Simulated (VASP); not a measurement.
A run of VASP 6.6.1:

The input INCAR:

```
ALGO = Normal
EDIFF = 1E-6
ENCUT = 750
GGA = PE
GGA_COMPAT = False
ISIF = 2
ISMEAR = 0
LASPH = True
LCHARG = False
LREAL = False
LWAVE = False
NBANDS = 47
NELM = 120
PREC = Accurate
SIGMA = 0.15
```

File KPOINTS:

```
k-points
0
Gamma
  3 3 3
```

File POSCAR:

```
LiZnF3
1.0
    5.0966357070      0.0000000028      0.0000000000
   -2.5483178559      4.4138159947      0.0000000000
    0.0000000000      0.0000000000      5.1855741132
Li Zn F
2 2 6
Direct
    0.6666666667      0.3333333333      0.2500000000
    0.3333333333      0.6666666667      0.7500000000
    0.0000000000      0.0000000000      0.7500000000
    0.0000000000      0.0000000000      0.2500000000
    0.0000000000      0.6858302759      0.0000000000
    0.3141697241      0.3141697241      0.0000000000
    0.3141697241      0.0000000000      0.5000000000
    0.6858302759      0.0000000000      0.0000000000
    0.6858302759      0.6858302759      0.5000000000
    0.0000000000      0.3141697241      0.5000000000
```

Potentials or basis: VASP PAW PBE potentials, release 64 (Li_sv, Zn, F).

Launch:

```sh
$ cat potpaw_PBE.64/Li_sv/POTCAR potpaw_PBE.64/Zn/POTCAR potpaw_PBE.64/F/POTCAR > POTCAR
$ mpirun -np 1 vasp_std > vasp.out
```

Hardware: 1 thread of Intel Xeon 8481C, with other jobs on the host.

**Question.** Estimate the wall time of this run.

**Answer.** Wall time 82 s on 1 thread of Intel Xeon 8481C, with other jobs on the host, peak memory 0.33 GiB. Counts: scf iterations 15, k points 6.
